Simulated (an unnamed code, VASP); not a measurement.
**Mg in VASP and in the unnamed code**

```
CELL_PARAMETERS angstrom
1.66822 0.96315 8.06501
-1.66822 0.96315 8.06501
0.00000 -1.92629 8.06501
ATOMIC_POSITIONS crystal
Mg 0.00000 0.00000 0.00000
Mg 0.22194 0.22194 0.22194
Mg 0.77806 0.77806 0.77806
```

Alike in both runs: task single point; functional PBEsol; k mesh 15 × 15 × 15; occupations gaussian, width 0.1 eV; no spin polarisation.

|  | VASP | unnamed code |
| --- | --- | --- |
| version | VASP 6.6.1 | unnamed code |
| potentials or method | VASP PAW PBE potentials, release 64 (Mg) | scalar-relativistic, plane waves, PAW |
| plane-wave cutoff (eV) | 520 | 420 |
| valence electrons in the cell | 6 | 30 |

The unnamed code gave:

```
gap on the k mesh at the Fermi level (eV) : none
pressure (GPa)                            : -3.9
```

**Question.** Estimate VASP's values.

**Answer.** gap on the k mesh at the Fermi level (eV): none; pressure (GPa): -4.0.

VASP's potentials were made for PBE, not for PBEsol. A gap of «none» marks a metal or a gap that the smearing closes. VASP's potentials hold 6 valence electrons a cell and the unnamed code's 30, so a difference there can come from the potentials and not from the codes.

Time and hardware:

- unnamed code: 63 s of wall time on 1 thread (processor not recorded), started by `dft run input.yaml --threads 1 --pin off --max-ram 1331MiB --backend cpu --events-out ev --progress --plain --runs-dir out`.

Each run was timed once on a host shared with other jobs, which can slow it. A time includes anything else that the run computed. The unnamed code was a development build.
